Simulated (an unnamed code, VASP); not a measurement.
# AgBr in VASP and in the unnamed code

```
Ag Br
1.0
    -0.02886    2.87162    2.87162
     2.87162   -0.02886    2.87162
     2.87162    2.87162   -0.02886
Ag Br
1 1
Direct
  0.50000 0.50000 0.50000
  0.00000 0.00000 0.00000
```

Change from the starting cell: equal xy, yz and zx shear strains of -1 %, crystal datasets.

Alike in both runs: task electric field gradients; functional PBEsol; k mesh 7 × 7 × 7; occupations fermi-dirac, width 0.02 eV; no spin polarisation.

|  | VASP | unnamed code |
| --- | --- | --- |
| version | VASP 6.6.1 | unnamed code |
| potentials or method | VASP PAW PBE potentials, release 64 (Ag, Br), cutoff 400 eV | all-electron PAW with datasets made for the crystal, scalar-relativistic |

```csv
,VASP,unnamed code,unnamed code less VASP
pressure (GPa),-2.5,-2.3,+0.22
"traceless stress, the component that is largest in VASP (GPa)",0.08,0.08,0.000
size of Vzz on the site where it differs most (V/Å²),9.7,10.0,+0.30
```

VASP's potentials were made for PBE, not for PBEsol. The unnamed code ran all-electron here, and VASP with PAW potentials.

Run times:

|  | VASP | unnamed code |
| --- | --- | --- |
| wall time | not given | 4.5 s |
| run on | 1 core | 1 thread |
| processor | Intel Xeon 8259CL | Arm Neoverse V2 |
| launch command | `mpirun -np 1 vasp_std > vasp.out` | `dft run input.yaml --threads 1 --pin off --max-ram 3072MiB --backend cpu --events-out ev --progress --plain --runs-dir out` |

Each time is that of a single run on a host shared with other jobs, which can slow it. A time includes anything else that the run computed. The unnamed code was a development build. These times show the scale of the cost.
